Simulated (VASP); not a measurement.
# SiNi (P2_12_12_1) in VASP: single point with PBEsol

Aim: the single point of SiNi with PBEsol.

Program: VASP 6.6.1. These are calculated values, not measurements. Logs are shortened: lines on timing, memory, paths and dates and some standing lists are left out, and cuts for length are marked.

**1. The cell of the first run**

It takes space group P2_12_12_1 (No. 19, orthorhombic). Conventional cell: a = 4.468 Å, b = 4.468 Å, c = 4.825 Å, α = 90.00°, β = 90.00°, γ = 90.00°. Within 3.1 Å of Si (site symmetry 1) lie 7 Ni at 2.38 to 2.59 Å and 6 Si at 2.78 to 2.91 Å. Ni (site symmetry 1) has 7 Si at 2.38 to 2.59 Å and 6 Ni at 2.78 to 2.90 Å within 3.1 Å.

**2. Single point, PBEsol (strain +0.000 along x and y, +0.080 along z)**

The input, INCAR:

```
ALGO = Normal
EDIFF = 1E-7
ENCUT = 520
GGA = PS
ISIF = 2
ISMEAR = 0
LASPH = T
LCHARG = F
LREAL = F
LWAVE = F
NBANDS = 38
NELM = 80
PREC = Accurate
SIGMA = 0.15
```

The input, KPOINTS:

```
k-points
0
Gamma
  10 10 10
```

The input, POSCAR:

```
SiNi
1.0
    4.4679770072      0.0000000000      0.0000000000
    0.0000000000      4.4679770072      0.0000000000
    0.0000000000      0.0000000000      4.8254151678
Si Ni
4 4
Direct
    0.8464645187      0.8464645187      0.8464645187
    0.6535354813      0.1535354813      0.3464645187
    0.3464645187      0.6535354813      0.1535354813
    0.1535354813      0.3464645187      0.6535354813
    0.1489904732      0.1489904732      0.1489904732
    0.3510095268      0.8510095268      0.6489904732
    0.6489904732      0.3510095268      0.8510095268
    0.8510095268      0.6489904732      0.3510095268
```

Potentials or basis: VASP PAW PBE potentials, release 64 (Si, Ni).

The run is started by

```bash
$ cat potpaw_PBE.64/Si/POTCAR potpaw_PBE.64/Ni/POTCAR > POTCAR
$ mpirun -np 1 vasp_std > vasp.out
```

OUTCAR:

```text
EDIFF = 1E-7
   ENCUT = 520
   GGA = PS
   ISIF = 2
   ISMEAR = 0
   LASPH = T
   LREAL = F
   NELM = 80
   PREC = Accurate

 ion  position               nearest neighbor table
   1  0.846  0.846  0.846-   7 2.38   5 2.41   6 2.41   7 2.42   6 2.45   8 2.55   8 2.59   4 2.78
                             4 2.78   3 2.82   3 2.82   2 2.91   2 2.91
   2  0.654  0.154  0.346-   8 2.38   6 2.41   5 2.41   8 2.42   5 2.45   7 2.55   7 2.59   3 2.78
                             3 2.78   4 2.82   4 2.82   1 2.91   1 2.91
   3  0.346  0.654  0.154-   5 2.38   7 2.41   8 2.41   5 2.42   8 2.45   6 2.55   6 2.59   2 2.78
                             2 2.78   1 2.82   1 2.82   4 2.91   4 2.91
   4  0.154  0.346  0.654-   6 2.38   8 2.41   7 2.41   6 2.42   7 2.45   5 2.55   5 2.59   1 2.78
                             1 2.78   2 2.82   2 2.82   3 2.91   3 2.91
   5  0.149  0.149  0.149-   3 2.38   1 2.41   2 2.41   3 2.42   2 2.45   4 2.55   4 2.59   8 2.78
                             8 2.78   7 2.81   7 2.81   6 2.90   6 2.90
   6  0.351  0.851  0.649-   4 2.38   2 2.41   1 2.41   4 2.42   1 2.45   3 2.55   3 2.59   7 2.78
                             7 2.78   8 2.81   8 2.81   5 2.90   5 2.90
   7  0.649  0.351  0.851-   1 2.38   3 2.41   4 2.41   1 2.42   4 2.45   2 2.55   2 2.59   6 2.78
                             6 2.78   5 2.81   5 2.81   8 2.90   8 2.90
   8  0.851  0.649  0.351-   2 2.38   4 2.41   3 2.41   2 2.42   3 2.45   1 2.55   1 2.59   5 2.78
                             5 2.78   6 2.81   6 2.81   7 2.90   7 2.90

  LATTYP: Found a simple tetragonal cell.
 ALAT       =     4.4679770072
 C/A-ratio  =     1.0800000000

  Lattice vectors:

 A1 = (   4.4679770072,   0.0000000000,   0.0000000000)
 A2 = (   0.0000000000,   4.4679770072,   0.0000000000)
 A3 = (   0.0000000000,   0.0000000000,   4.8254151678)

Analysis of symmetry for initial positions (statically):
=====================================================================
 Subroutine PRICEL returns:
 Original cell was already a primitive cell.

 Routine SETGRP: Setting up the symmetry group for a
 simple tetragonal supercell.

 Subroutine GETGRP returns: Found  4 space group operations
 (whereof  1 operations were pure point group operations)
 out of a pool of 16 trial point group operations.

The static configuration has the point symmetry C_1 .
 The point group associated with its full space group is D_2 .

Analysis of symmetry for dynamics (positions and initial velocities):
=====================================================================
 Subroutine PRICEL returns:
 Original cell was already a primitive cell.

 Routine SETGRP: Setting up the symmetry group for a
 simple tetragonal supercell.

 Subroutine GETGRP returns: Found  4 space group operations
 (whereof  1 operations were pure point group operations)
[... 128 lines left out ...]
   EMIN   =  10.00;   EMAX   =-10.00  energy-range for DOS
   EFERMI =   0.00;   METHOD = LEGACY
   ISMEAR =     0;   SIGMA  =   0.15  broadening in eV -4-tet -1-fermi 0-gaus
   EFERMI_NEDOS =   21; number of points for ismear=-14 and -15
   IALGO  =     38    algorithm
   IMIX   =      4    mixing-type and parameters
     AMIX     =   0.40;   BMIX     =  1.00
     AMIX_MAG =   1.60;   BMIX_MAG =  1.00
  volume/ion in A,a.u.               =      12.04        81.26
  Fermi-wavevector in a.u.,A,eV,Ry     =   1.366319  2.581968 25.399718  1.866827
  Thomas-Fermi vector in A             =   2.492470
   LORBIT       =      0    0 simple, 1 ext, 2 COOP (PROOUT), +10 PAW based schemes
   GGA     = PS    functional components
   LHFCALC =     F    Hartree Fock is set to
   AEXX    =    0.0000 exact exchange contribution
   IVDW    =     0    specifies the selected vdW correction
   LEPSILON=     F    determine dielectric tensor
   LRPA    =     F    only Hartree local field effects (RPA)
 non-spin polarized calculation
 Gauss-broadening in eV      SIGMA  =   0.15
  energy-cutoff  :      520.00
  volume of cell :       96.33
 maximum number of plane-waves:      2656
 NGX is ok and might be reduce to    36

 number of electron      56.0000011 magnetization

 Free energy of the ion-electron system (eV)
  ---------------------------------------------------
  ext. energy  EPLUGINS =         0.00000000
  ---------------------------------------------------
  free energy    TOTEN  =       -51.21796568 eV

  energy without entropy =      -51.18561731  energy(sigma->0) =      -51.20179149

 E-fermi :  10.9195     XC(G=0): -12.4065

 val. band max:       10.9142946668   @ k =   0.0000   0.5000   0.2000
 cond. band min:      10.9195762926   @ k =   0.0000   0.4000   0.0000
 fundamental gap:      0.0052816258
 Fermi energy:        10.9194553340

 k-point     1 :       0.0000    0.0000    0.0000
  band No.  band energies     occupation
      1      -2.6907      2.00000
      2       2.1873      2.00000
      3       2.4346      2.00000
      4       2.8329      2.00000
      5       4.9159      2.00000
      6       5.0761      2.00000
[... 973 lines left out ...]
     37      16.2153      0.00000
     38      16.6021      0.00000

 [... further k-points ...]

------------------------ aborting loop because EDIFF is reached ----------------------------------------

  FORCE on cell =-STRESS in cart. coord.  units (eV):
  Direction    XX          YY          ZZ          XY          YZ          ZX
  --------------------------------------------------------------------------------------
  -------------------------------------------------------------------------------------
  Total       -6.1891471     -6.1405599     -9.0408073      0.0000000      0.0000000      0.0000000
  in kB     -102.9401609   -102.1320408   -150.3700177      0.0000000      0.0000000      0.0000000
  external PRESSURE =    -118.4807398 kB  Pullay stress =       0.0000000 kB

 VOLUME and BASIS-vectors are now :
 -----------------------------------------------------------------------------
  energy-cutoff  :      520.00
  volume of cell :       96.33
      direct lattice vectors                 reciprocal lattice vectors
     4.467977007  0.000000000  0.000000000     0.223814939  0.000000000  0.000000000
     0.000000000  4.467977007  0.000000000     0.000000000  0.223814939  0.000000000
     0.000000000  0.000000000  4.825415168     0.000000000  0.000000000  0.207236054

 POSITION                                       TOTAL-FORCE (eV/Angst)
 -----------------------------------------------------------------------------------
      3.78198      3.78198      4.08454         0.119347     -0.027763     -0.068358
      2.91998      0.68599      1.67184        -0.119347      0.027763     -0.068358
      1.54800      2.91998      0.74087         0.119347      0.027763      0.068358
      0.68599      1.54800      3.15358        -0.119347     -0.027763      0.068358
      0.66569      0.66569      0.71894        -0.183255      0.016131      0.014556
      1.56830      3.80229      3.13165         0.183255     -0.016131      0.014556
      2.89967      1.56830      4.10647        -0.183255     -0.016131     -0.014556
      3.80229      2.89967      1.69377         0.183255      0.016131     -0.014556
 -----------------------------------------------------------------------------------
    total drift:                               -0.000000     -0.000000      0.000000

  FREE ENERGIE OF THE ION-ELECTRON SYSTEM (eV)
  ---------------------------------------------------
  free  energy   TOTEN  =       -51.2179656805 eV

  energy  without entropy=      -51.1856173088  energy(sigma->0) =      -51.20179149
```

Run time: 13 min. Hardware: 1 thread of Intel Xeon (Emerald Rapids), shared host; peak memory 0.65 GiB.

What came out:

```
Free energy            : -51.2180 eV
Pressure               : -11.8 GPa
Largest force          : 0.185 eV/Å
Band gap on the k mesh : zero (bands 28 and 29 overlap by 1.17 eV)
```

Forces on the atoms (eV/Å):
```
Si   0.119 -0.028 -0.068
Si  -0.119  0.028 -0.068
Si   0.119  0.028  0.068
Si  -0.119 -0.028  0.068
Ni  -0.183  0.016  0.015
Ni   0.183 -0.016  0.015
Ni  -0.183 -0.016 -0.015
Ni   0.183  0.016 -0.015
```

Caveat: the cell differs from its parent crystal (strain +0.000 along x and y, +0.080 along z); the cell stands under tension; the PAW data sets were made with another functional, which shifts forces and pressure a little.
